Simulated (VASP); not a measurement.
Write the native input for VASP 6.6.1 that does the following.

* Task: single point
* Functional: revPBE
* Dispersion: D3(BJ)
* Potentials or basis: VASP PAW PBE potentials, release 64 (Li_sv)
* Cutoff: 750 eV
* k mesh: 11 × 11 × 11
* Occupations: fermi-dirac, width 0.1 eV
* Spin: no spin polarisation
* Dipole correction: no
* Further INCAR settings: ALGO = Normal; EDIFF = 1e-06; NBANDS = 8

The structure of Li lies in POSCAR:

```
Li
1.0
   -1.6316291210      1.6316291210      1.6316291210
    1.6316291210     -1.6316291210      1.6316291210
    1.6316291210      1.6316291210     -1.6316291210
Li
1
Direct
    0.0000000000      0.0000000000      0.0000000000
```

One way to write it, as run:

INCAR

```
PREC = Accurate ; ENCUT = 750
EDIFF = 1E-6 ; ISMEAR = -1
SIGMA = 0.1 ; LREAL = False
LASPH = True ; NELM = 120
ALGO = Normal ; ISIF = 2
LWAVE = False ; LCHARG = False
GGA = RE ; IVDW = 12
NBANDS = 8 ; GGA_COMPAT = False
```

KPOINTS

```
Automatic mesh
0
Gamma
  11 11 11
```

Potentials or basis: VASP PAW PBE potentials, release 64 (Li_sv).

The run is started by

```console
$ cat potpaw_PBE.64/Li_sv/POTCAR > POTCAR
$ mpirun -np 1 vasp_std > vasp.out
```

It gave:

The pressure is -0.2 GPa, the band gap on the k mesh is zero (an odd number of electrons rules out a gap without spin polarisation) and the dispersion energy per atom is -0.383 eV.

Caveat: the PAW data sets were made with another functional, which shifts forces and pressure a little.

It took 15 s on 1 thread of Intel Xeon 8481C (shared host), peak memory 0.16 GiB.
